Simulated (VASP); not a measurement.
# Cu in VASP: a series of runs

Runs on Cu. Level: PBE. Tasks: relaxation of the atoms, single point.

All numbers are computed with VASP 6.6.1; they aren't measurements. Logs are shortened: lines on timing, memory, paths and dates and some standing lists are left out, and cuts for length are marked.

### 1 The cell of the first run

The cell holds a slab with vacuum, 5 atoms: a = 2.566 Å, b = 3.630 Å, c = 21.133 Å, α = 90.00°, β = 90.00°, γ = 90.00°.

### 2 Relaxation of the atoms, PBE

The input, INCAR:

```
  PREC = Accurate
  ENCUT = 520
  EDIFF = 1E-6
  ISMEAR = -1
  SIGMA = 0.05
  LREAL = F
  LASPH = T
  NELM = 60
  ALGO = Normal
  ISIF = 2
  LWAVE = F
  LCHARG = F
  LDIPOL = T
  IDIPOL = 3
  DIPOL = 0.5 0.5 0.500
  GGA = PE
  IBRION = 2
  NSW = 32
  EDIFFG = -0.01
  KPAR = 4
```

The input, KPOINTS:

```
regular mesh
0
Gamma
  16 11 1
```

The input, POSCAR:

```
Cu
1.0
    2.5664536728      0.0000000000      0.0000000000
    0.0000000000      3.6295135912      0.0000000000
    0.0000000000      0.0000000000     21.1329000000
Cu
5
Direct
    0.0000000000      0.0000000000      0.3825828990
    0.5000000000      0.5000000000      0.4376865909
    0.0000000000      0.0000000000      0.5000000000
    0.5000000000      0.5000000000      0.5623134094
    0.0000000000      0.0000000000      0.6174171006
```

Potentials or basis: VASP PAW PBE potentials, release 64 (Cu).

Started as:

```console
$ cat potpaw_PBE.64/Cu/POTCAR > POTCAR
$ mpirun -np 4 vasp_std > vasp.out
```

OUTCAR:

```text
PREC = Accurate
   ENCUT = 520
   EDIFF = 1E-6
   ISMEAR = -1
   LREAL = F
   LASPH = T
   NELM = 60
   ISIF = 2
   GGA = PE
   IBRION = 2
   NSW = 32
   EDIFFG = -0.01

 ion  position               nearest neighbor table
   1  0.000  0.000  0.383-   3 2.48   2 2.51   2 2.51   2 2.51   2 2.51
   2  0.500  0.500  0.438-   1 2.51   1 2.51   1 2.51   1 2.51   3 2.58   3 2.58   3 2.58   3 2.58
                             4 2.63
   3  0.000  0.000  0.500-   5 2.48   1 2.48   2 2.58   2 2.58   2 2.58   2 2.58   4 2.58   4 2.58
                             4 2.58   4 2.58
   4  0.500  0.500  0.562-   5 2.51   5 2.51   5 2.51   5 2.51   3 2.58   3 2.58   3 2.58   3 2.58
                             2 2.63
   5  0.000  0.000  0.617-   3 2.48   4 2.51   4 2.51   4 2.51   4 2.51

  LATTYP: Found a simple orthorhombic cell.
 ALAT       =     2.5664536728
 B/A-ratio  =     1.4142135623
 C/A-ratio  =     8.2342807213

  Lattice vectors:

 A1 = (   2.5664536728,   0.0000000000,   0.0000000000)
 A2 = (   0.0000000000,   3.6295135912,   0.0000000000)
 A3 = (   0.0000000000,   0.0000000000,  21.1329000000)

Analysis of symmetry for initial positions (statically):
=====================================================================
 Subroutine PRICEL returns:
 Original cell was already a primitive cell.

 Routine SETGRP: Setting up the symmetry group for a
 simple orthorhombic supercell.

 Subroutine GETGRP returns: Found  8 space group operations
 (whereof  8 operations were pure point group operations)
 out of a pool of  8 trial point group operations.

The static configuration has the point symmetry D_2h.

Analysis of symmetry for dynamics (positions and initial velocities):
=====================================================================
 Subroutine PRICEL returns:
 Original cell was already a primitive cell.

 Routine SETGRP: Setting up the symmetry group for a
 simple orthorhombic supercell.

 Subroutine GETGRP returns: Found  8 space group operations
 (whereof  8 operations were pure point group operations)
 out of a pool of  8 trial point group operations.

The dynamic configuration has the point symmetry D_2h.

 Subroutine INISYM returns: Found  8 space group operations
 (whereof  8 operations are pure point group operations),
 and found     1 'primitive' translations

----------------------------------------------------------------------------------------

                                     Primitive cell

  volume of cell :     196.8525

  direct lattice vectors                    reciprocal lattice vectors
     2.566453673  0.000000000  0.000000000     0.389642724  0.000000000  0.000000000
     0.000000000  3.629513591  0.000000000     0.000000000  0.275519012  0.000000000
     0.000000000  0.000000000 21.132900000     0.000000000  0.000000000  0.047319582

  length of vectors
     2.566453673  3.629513591 21.132900000     0.389642724  0.275519012  0.047319582

  position of ions in fractional coordinates (direct lattice)
     0.000000000  0.000000000  0.382582899
     0.500000000  0.500000000  0.437686591
     0.000000000  0.000000000  0.500000000
     0.500000000  0.500000000  0.562313409
     0.000000000  0.000000000  0.617417101

  ion indices of the primitive-cell ions
   primitive index   ion index
                 1           1
                 2           2
                 3           3
                 4           4
                 5           5

----------------------------------------------------------------------------------------

 KPOINTS: regular mesh

Automatic generation of k-mesh.
 Grid dimensions read from file:
 generate k-points for:   16   11    1

 Generating k-lattice:

  Cartesian coordinates                     Fractional coordinates (reciprocal lattice)
     0.024352670  0.000000000  0.000000000     0.062500000  0.000000000  0.000000000
     0.000000000  0.025047183  0.000000000     0.000000000  0.090909091  0.000000000
     0.000000000  0.000000000  0.047319582     0.000000000  0.000000000  1.000000000

  Length of vectors
     0.024352670  0.025047183  0.047319582

  Shift w.r.t. Gamma in fractional coordinates (k-lattice)
     0.000000000  0.000000000  0.000000000

 Subroutine IBZKPT returns following result:
 ===========================================

 Found     54 irreducible k-points:

 Following reciprocal coordinates:
            Coordinates               Weight
  0.000000  0.000000  0.000000      1.000000
  0.062500  0.000000  0.000000      2.000000
  0.125000  0.000000  0.000000      2.000000
  0.187500  0.000000  0.000000      2.000000
  0.250000  0.000000  0.000000      2.000000
  0.312500  0.000000  0.000000      2.000000
[... 16 lines left out ...]
  0.250000  0.181818  0.000000      4.000000
  0.312500  0.181818  0.000000      4.000000
 [... further k-points ...]
   k-points           NKPTS =     54   k-points in BZ     NKDIM =     54   number of bands    NBANDS=     33
   number of dos      NEDOS =    301   number of ions     NIONS =      5
   total plane-waves  NPLWV =  89600
   dimension x,y,z NGX =    20 NGY =   28 NGZ =  160
   dimension x,y,z NGXF=    40 NGYF=   56 NGZF=  320
   ions per type =               5
   NGX,Y,Z   is equivalent  to a cutoff of  12.96, 12.83, 12.59 a.u.
   NGXF,Y,Z  is equivalent  to a cutoff of  25.91, 25.65, 25.17 a.u.
 SYSTEM =  unknown system
   PREC   = accura    normal or accurate (medium, high low for compatibility)
   ISTART =      0    job   : 0-new  1-cont  2-samecut
   ICHARG =      2    charge: 1-file 2-atom 10-const
   ISPIN  =      1    spin polarized calculation?
   LNONCOLLINEAR =      F non collinear calculations
   LSORBIT =      F    spin-orbit coupling
   LASPH  =      T    aspherical Exc in radial PAW
   ENCUT  =  520.0 eV  38.22 Ry    6.18 a.u.   4.77  6.75 39.29*2*pi/ulx,y,z
   NELM   =     60;   NELMIN=  2; NELMDL= -5     # of ELM steps
   EDIFF  = 0.1E-05   stopping-criterion for ELM
   LREAL  =      F    real-space projection
   EDIFFG = -.1E-01   stopping-criterion for IOM
   NSW    =     32    number of steps for IOM
   IBRION =      2    ionic relax: 0-MD 1-quasi-New 2-CG
   NFREE  =      1    steps in history (QN), initial steepest desc. (CG)
   ISIF   =      2    stress and relaxation
   ISYM   =      2    0-nonsym 1-usesym 2-fastsym
   POTIM  = 0.5000    time-step for ionic-motion
   TEBEG  =    0.0;   TEEND  =   0.0 temperature during run
   PSTRESS=    0.0 pullay stress
   NELECT =      55.0000    total number of electrons
   NUPDOWN=      -1.0000    fix difference up-down
   EMIN   =  10.00;   EMAX   =-10.00  energy-range for DOS
   EFERMI =   0.00;   METHOD = LEGACY
   ISMEAR =    -1;   SIGMA  =   0.05  broadening in eV -4-tet -1-fermi 0-gaus
   EFERMI_NEDOS =   21; number of points for ismear=-14 and -15
   IALGO  =     38    algorithm
   IMIX   =      4    mixing-type and parameters
     AMIX     =   0.40;   BMIX     =  1.00
     AMIX_MAG =   1.60;   BMIX_MAG =  1.00
  volume/ion in A,a.u.               =      39.37       265.69
  Fermi-wavevector in a.u.,A,eV,Ry     =   1.070242  2.022465 15.584363  1.145418
  Thomas-Fermi vector in A             =   2.205946
   LORBIT       =      0    0 simple, 1 ext, 2 COOP (PROOUT), +10 PAW based schemes
   GGA     = PE    functional components
   LHFCALC =     F    Hartree Fock is set to
   AEXX    =    0.0000 exact exchange contribution
   IVDW    =     0    specifies the selected vdW correction
   LEPSILON=     F    determine dielectric tensor
   LRPA    =     F    only Hartree local field effects (RPA)
 conjugate gradient relaxation of ions
 non-spin polarized calculation
  energy-cutoff  :      520.00
  volume of cell :      196.85
 maximum number of plane-waves:      5342
 NGX is ok and might be reduce to    20

--------------------------------------- Ionic step        1  -------------------------------------------

 number of electron      54.9999952 magnetization

 Free energy of the ion-electron system (eV)
  ---------------------------------------------------
  ext. energy  EPLUGINS =         0.00000000
  ---------------------------------------------------
  free energy    TOTEN  =       -16.86958275 eV

  energy without entropy =      -16.85158034  energy(sigma->0) =      -16.86058154

------------------------ aborting loop because EDIFF is reached ----------------------------------------

  FORCE on cell =-STRESS in cart. coord.  units (eV):
  Direction    XX          YY          ZZ          XY          YZ          ZX
  --------------------------------------------------------------------------------------
  -------------------------------------------------------------------------------------
  Total       -1.3804127     -1.3240296      0.1610903      0.0000000      0.0000000      0.0000000
  in kB      -11.2351424    -10.7762416      1.3111097      0.0000000      0.0000000      0.0000000
  external PRESSURE =      -6.9000914 kB  Pullay stress =       0.0000000 kB
[... 141 lines left out ...]
  energy  without entropy=      -16.8522728412  energy(sigma->0) =      -16.86109581

--------------------------------------- Ionic step        5  -------------------------------------------

 number of electron      54.9999968 magnetization

 dipolmoment           0.000000      0.000000      0.000000 electrons x Angstroem

 Free energy of the ion-electron system (eV)
  ---------------------------------------------------
  ext. energy  EPLUGINS =         0.00000000
  ---------------------------------------------------
  free energy    TOTEN  =       -16.86993826 eV

  energy without entropy =      -16.85228089  energy(sigma->0) =      -16.86110957

 E-fermi :  -0.7318     XC(G=0):  -4.7734

 val. band max:       -0.7409305141   @ k =   0.0625   0.4545   0.0000
 cond. band min:      -0.7302889362   @ k =   0.5000   0.0000   0.0000
 fundamental gap:      0.0106415779
 Fermi energy:        -0.7317998555

 k-point     1 :       0.0000    0.0000    0.0000
  band No.  band energies     occupation
      1      -9.2689      2.00000
      2      -7.3448      2.00000
      3      -5.2832      2.00000
      4      -5.0825      2.00000
      5      -4.6578      2.00000
      6      -4.6339      2.00000
[... 853 lines left out ...]
     32       4.4563      0.00000
     33       4.9793      0.00000

 [... further k-points ...]

------------------------ aborting loop because EDIFF is reached ----------------------------------------

 vacuum level on the upper side and lower side of the slab       (xc-potential included)        -0.153        -0.153

  FORCE on cell =-STRESS in cart. coord.  units (eV):
  Direction    XX          YY          ZZ          XY          YZ          ZX
  --------------------------------------------------------------------------------------
  -------------------------------------------------------------------------------------
  Total       -1.4527483     -1.4418661     -0.0056095      0.0000000      0.0000000      0.0000000
  in kB      -11.8238801    -11.7353095     -0.0456553      0.0000000      0.0000000      0.0000000
  external PRESSURE =      -7.8682816 kB  Pullay stress =       0.0000000 kB

 VOLUME and BASIS-vectors are now :
 -----------------------------------------------------------------------------
  energy-cutoff  :      520.00
  volume of cell :      196.85
      direct lattice vectors                 reciprocal lattice vectors
     2.566453673  0.000000000  0.000000000     0.389642724  0.000000000  0.000000000
     0.000000000  3.629513591  0.000000000     0.000000000  0.275519012  0.000000000
     0.000000000  0.000000000 21.132900000     0.000000000  0.000000000  0.047319582
[... 11 lines left out ...]
  FREE ENERGIE OF THE ION-ELECTRON SYSTEM (eV)
  ---------------------------------------------------
  free  energy   TOTEN  =       -16.8699382634 eV

  energy  without entropy=      -16.8522808853  energy(sigma->0) =      -16.86110957

 reached required accuracy - stopping structural energy minimisation

 vacuum level on the upper side and lower side of the slab         3.477         3.477
```

Wall time 3.8 min (4 MPI ranks of Intel Xeon Platinum 8488C (Sapphire Rapids), shared host); peak memory 0.45 GiB.

What came out:

```
Free energy                  : -16.8699 eV
Energy gained by relaxing    : 0.1 meV/atom
Ionic steps                  : 5
Largest force after relaxing : 0.005 eV/Å
Band gap on the k mesh       : zero (an odd number of electrons rules out a gap without spin polarisation)
```

Forces on the atoms (eV/Å):
```
Cu   0.000  0.000  0.001
Cu   0.000  0.000 -0.005
Cu   0.000  0.000  0.000
Cu   0.000  0.000  0.005
Cu   0.000  0.000 -0.001
```

Step by step:
| step | energy change (eV) | largest force (eV/Å) | pressure (GPa) |
| --- | --- | --- | --- |
| 1 | 0.0000 | 0.0373 | -0.69 |
| 2 | -0.0001 | 0.0294 | -0.71 |
| 3 | -0.0003 | 0.0107 | -0.81 |
| 4 | -0.0003 | 0.0124 | -0.80 |
| 5 | -0.0004 | 0.0050 | -0.79 |

Final structure:
```
Cu
1.0
     2.56645    0.00000    0.00000
     0.00000    3.62951    0.00000
     0.00000    0.00000   21.13290
Cu
5
Direct
  0.00000 0.00000 0.38214
  0.50000 0.50000 0.43759
  0.00000 0.00000 0.50000
  0.50000 0.50000 0.56241
  0.00000 0.00000 0.61786
```

Levels at points of the mesh, in eV from the Fermi level:
```csv
k point,band 25,band 26,band 27,band 28,band 29,band 30,band 31,band 32
"(0.00, 0.00, 0.00)",-1.58,-1.48,-1.40,-1.19,0.59,2.67,3.14,4.32
"(0.50, 0.00, 0.00)",-1.41,-0.10,0.00,0.66,0.88,1.93,4.60,5.32
```

### 3 Single point, PBE

The input, INCAR:

```
SYSTEM = Cu
  ALGO = Normal
  DIPOL = 0.5 0.5 0.500
  EDIFF = 1E-6
  ENCUT = 520
  GGA = PE
  IDIPOL = 3
  ISIF = 2
  ISMEAR = -1
  LASPH = .True.
  LCHARG = .False.
  LDIPOL = .True.
  LREAL = .False.
  LWAVE = .False.
  NBANDS = 36
  NELM = 60
  PREC = Accurate
  SIGMA = 0.05
```

The input, KPOINTS:

```
k-points
0
Gamma
  16 11 1
  0 0 0
```

The input, POSCAR:

```
Cu
1.0
    2.5664536728      0.0000000000      0.0000000000
    0.0000000000      3.6295135912      0.0000000000
    0.0000000000      0.0000000000     21.1329000000
Cu
5
Direct
    0.0000000000      0.0000000000      0.3785564844
    0.5000000000      0.5000000000      0.4392782420
    0.0000000000      0.0000000000      0.5000000000
    0.5000000000      0.5000000000      0.5607217580
    0.0000000000      0.0000000000      0.6214435156
```

Potentials or basis: VASP PAW PBE potentials, release 64 (Cu).

Started as:

```console
$ cat potpaw_PBE.64/Cu/POTCAR > POTCAR
$ mpirun -np 1 vasp_std > vasp.out
```

Run time: 5.4 min. Hardware: 1 thread of AMD EPYC 9R45 (Zen 5), shared host; peak memory 0.42 GiB.

It converged, with:

```
Free energy            : -16.8290 eV
Largest force          : 0.360 eV/Å
Band gap on the k mesh : zero (an odd number of electrons rules out a gap without spin polarisation)
```

Forces in eV/Å, atoms in the order of the input:
```
Cu   0.000  0.000  0.360
Cu   0.000  0.000 -0.351
Cu   0.000  0.000  0.000
Cu   0.000  0.000  0.351
Cu   0.000  0.000 -0.360
```

Levels at points of the mesh, in eV from the Fermi level:
```tsv
k point	band 25	band 26	band 27	band 28	band 29	band 30	band 31	band 32
(0.00, 0.00, 0.00)	-1.54	-1.49	-1.40	-1.24	0.51	2.73	2.91	4.30
(0.50, 0.00, 0.00)	-1.41	-0.08	0.01	0.74	0.91	1.83	4.51	5.21
```

### 4 Single point, PBE

The input, INCAR:

```
SYSTEM = Cu
PREC = Accurate ; ENCUT = 520
EDIFF = 1E-7 ; ISMEAR = -1
SIGMA = 0.05 ; LREAL = .False.
LASPH = .True. ; NELM = 100
ALGO = Normal ; ISIF = 2
LWAVE = .False. ; LCHARG = .False.
LDIPOL = .True. ; IDIPOL = 3
DIPOL = 0.5 0.5 0.500 ; GGA = PE
NBANDS = 36
```

The input, KPOINTS:

```
regular mesh
0
Gamma
  16 11 1
  0 0 0
```

The input, POSCAR:

```
Cu
1.0
    2.5664536728      0.0000000000      0.0000000000
    0.0000000000      3.6295135912      0.0000000000
    0.0000000000      0.0000000000     21.1329000000
Cu
5
Direct
    0.0000000000      0.0000000000      0.3825828990
    0.5000000000      0.5000000000      0.4376865909
    0.0000000000      0.0000000000      0.5000000000
    0.5000000000      0.5000000000      0.5623134094
    0.0000000000      0.0000000000      0.6174171006
```

Started as:

```console
$ cat potpaw_PBE.64/Cu/POTCAR > POTCAR
$ mpirun -np 1 vasp_std > vasp.out
```

Wall time 5 min (1 thread of AMD EPYC 9R45 (Zen 5), shared host); peak memory 0.42 GiB.

Results (log left out):

```
Free energy            : -16.8696 eV
Largest force          : 0.037 eV/Å
Band gap on the k mesh : zero (an odd number of electrons rules out a gap without spin polarisation)
```

Forces in eV/Å, atoms in the order of the input:
```
Cu   0.000  0.000 -0.037
Cu   0.000  0.000 -0.004
Cu   0.000  0.000  0.000
Cu   0.000  0.000  0.004
Cu   0.000  0.000  0.037
```

Levels at points of the mesh, in eV from the Fermi level:
```csv
k point,band 24,band 25,band 26,band 27,band 28,band 29,band 30,band 31,band 32,band 33
"(0.00, 0.00, 0.00)",-1.70,-1.59,-1.48,-1.40,-1.18,0.60,2.66,3.16,4.34,4.49
"(0.50, 0.00, 0.00)",-1.45,-1.41,-0.11,0.00,0.66,0.88,1.94,4.60,5.33,8.04
```

### 5 Summary

```tsv
task	cell	gap on the mesh (eV)	largest force (eV/Å)
relaxation of the atoms	atoms relaxed, atomic positions A	none	-
single point	as given, atomic positions B	none	0.36
single point	as given, atomic positions A	none	0.04
```

Alike in all rows: level PBE; potentials or basis VASP PAW PBE potentials, release 64 (Cu); no spin polarisation; k mesh 16 × 11 × 1; cutoff (eV) 520; smearing fermi-dirac 0.05 eV.

Absolute energies hang on the potentials; compare differences alone.
